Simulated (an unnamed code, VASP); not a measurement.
**Two plane-wave programs on GaN**

```
CELL_PARAMETERS angstrom
2.99457 0.00000 0.00000
0.00000 3.21070 0.00000
0.00000 0.00000 7.58842
ATOMIC_POSITIONS crystal
Ga 0.50000 0.50000 0.17223
Ga 0.50000 0.50000 0.82777
Ga 0.00000 0.00000 0.50000
N 0.50000 0.00000 0.32186
N 0.00000 0.50000 0.00000
N 0.50000 0.00000 0.67814
```

Alike in both runs: functional PBE; k mesh 12 × 12 × 6; occupations gaussian, width 0.1 eV; no spin polarisation.

The unnamed code relaxed the structure, and its values are those at the end. VASP's run is a single point on that final structure, the one shown.

|  | VASP | unnamed code |
| --- | --- | --- |
| version | VASP 6.6.1 | unnamed code |
| potentials or method | VASP PAW PBE potentials, release 64 (Ga_d, N) | scalar-relativistic, plane waves, PAW |
| plane-wave cutoff (eV) | 520 | 420 |
| valence electrons in the cell | 54 | 54 |

The unnamed code gave:

| Property | Result |
| --- | --- |
| gap on the k mesh at the Fermi level (eV) | none |
| pressure (GPa) | 0.0 |
| rms of the force components (eV/Å) | 0.001 |

Question: Estimate VASP's values.

Answer: gap on the k mesh at the Fermi level (eV): none; pressure (GPa): 0.2; rms of the force components (eV/Å): 0.007.

A gap of «none» marks a metal or a gap that the smearing closes. With one functional, cell and mesh, what is left measures potentials, basis and numerics.

Run times:

|  | unnamed code | VASP |
| --- | --- | --- |
| wall time | 131 s | not given |
| run on | 1 thread | 1 core |
| processor | Arm Neoverse V1 | Intel Xeon 6975P-C (Granite Rapids) |
| launch command | `dft run input.yaml --threads 1 --pin off --max-ram 2560MiB --backend cpu --events-out ev --progress --plain --runs-dir out` | `mpirun -np 1 vasp_std > vasp.out` |

Each run was timed once on a shared host, so it is rough. The unnamed code's time covers its whole relaxation, of 4 steps. The unnamed code was a development build.
